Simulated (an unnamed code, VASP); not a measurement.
GaN: VASP beside the unnamed code

File POSCAR:

```
GaN
1.0
    3.1831494095      0.0000000000      0.0000000000
   -1.5915747048      2.7566882526      0.0000000000
    0.0000000000      0.0000000000      5.1836254585
Ga N
2 2
Direct
    0.3333333333      0.6666666667     -0.0008868077
    0.6666666667      0.3333333333      0.4991131923
    0.3333333333      0.6666666667      0.3758868077
    0.6666666667      0.3333333333      0.8758868077
```

The input INCAR.step1:

```
SYSTEM = GaN
PREC = Accurate
ENCUT = 520
ISMEAR = 0
SIGMA = 0.01
LREAL = .FALSE.
LASPH = .TRUE.
NELM = 100
NBANDS = 26
GGA = PE
ALGO = Normal
EDIFF = 1E-4
LWAVE = .TRUE.
LCHARG = .FALSE.
```

File INCAR.step2:

```
SYSTEM = GaN
PREC = Accurate
ENCUT = 520
EDIFF = 1E-6
ISMEAR = 0
SIGMA = 0.01
LREAL = .FALSE.
LASPH = .TRUE.
NELM = 100
ALGO = Normal
ISIF = 2
LWAVE = .FALSE.
LCHARG = .FALSE.
METAGGA = R2SCAN
LMIXTAU = .TRUE.
NBANDS = 26
ISTART = 1
```

Contents of KPOINTS:

```
Automatic mesh
0
G
  12 12 6
  0 0 0
```

Input for the unnamed code:

```yaml
crystal:
  lattice:
    - [3.1831494095, 0.0, 0.0]
    - [-1.5915747048, 2.7566882526, 0.0]
    - [0.0, 0.0, 5.1836254585]
  atoms:
    - { symbol: Ga, position: [0.3333333333, 0.6666666667, -0.0008868077] }
    - { symbol: Ga, position: [0.6666666667, 0.3333333333, 0.4991131923] }
    - { symbol: "N", position: [0.3333333333, 0.6666666667, 0.3758868077] }
    - { symbol: "N", position: [0.6666666667, 0.3333333333, 0.8758868077] }
kpoints:
  mp_grid: { grid: [12, 12, 6] }
  band_path:
    path:
      - [0.0, 0.0, 0.0]
      - [0.5, 0.0, 0.0]
      - [0.3333333333, 0.3333333333, 0.0]
      - [0.0, 0.0, 0.5]
      - [0.5, 0.0, 0.5]
      - [0.3333333333, 0.3333333333, 0.5]
    npoints: 1
hamiltonian:
  xc: r2scan
scf:
  occupations: { method: fixed }
  n_extra_bands: 5
output:
  forces: true
  stress: true
  eigenvalues: true
```

Alike in both runs: task single point; functional r2SCAN; k mesh 12 × 12 × 6; no spin polarisation.

|  | VASP | unnamed code |
| --- | --- | --- |
| version | VASP 6.6.1 | unnamed code |
| potentials or method | VASP PAW PBE potentials, release 64 (Ga_d, N) | plane waves, PAW |
| plane-wave cutoff (eV) | 520 | 500 |
| occupations | gaussian, width 0.01 eV | fixed |
| valence electrons in the cell | 36 | 36 |

```csv
,VASP,unnamed code,unnamed code less VASP
gap on the k mesh at the Fermi level (eV),2.34,2.35,+0.007
pressure (GPa),1.1,0.0,-1.08
"traceless stress, the component that is largest in VASP (GPa)",-0.08,0.01,+0.085
```

VASP's potentials were made for PBE, not for r2SCAN.
